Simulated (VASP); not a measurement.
A run of VASP 6.6.1:

File INCAR:

```
SYSTEM = V
PREC = Accurate
ENCUT = 520
EDIFF = 1E-8
ISMEAR = -1
SIGMA = 0.08
LREAL = .FALSE.
LASPH = .TRUE.
NELM = 150
ALGO = Normal
ISIF = 2
LWAVE = .FALSE.
LCHARG = .FALSE.
ISPIN = 2
MAGMOM = 1.5 1.5
LORBIT = 11
LMAXMIX = 4
GGA = CA
LEFG = .TRUE.
NBANDS = 24
```

Contents of KPOINTS:

```
regular mesh
0
G
  10 10 10
  0 0 0
```

The input POSCAR:

```
V
1.0
    0.0000000000      2.7334772435      2.7334772435
    2.7334772435      0.0000000000      2.7334772435
    2.7334772435      2.7334772435      0.0000000000
V
2
Direct
    0.0000000000      0.0000000000      0.0000000000
    0.2500000000      0.2500000000      0.2500000000
```

Potentials or basis: VASP PAW LDA potentials, release 64 (V_sv).

Run with:

```console
$ cat potpaw_LDA.64/V_sv/POTCAR > POTCAR
$ mpirun -np 1 vasp_std > vasp.out
```

Hardware: 1 thread of AMD EPYC (Zen 3), with other jobs on the host.

Problem. Estimate the wall time of this run.

Solution. It took 3 min on 1 thread of AMD EPYC (Zen 3) (shared host), peak memory 0.17 GiB. Counts: scf iterations 21, k points 47.
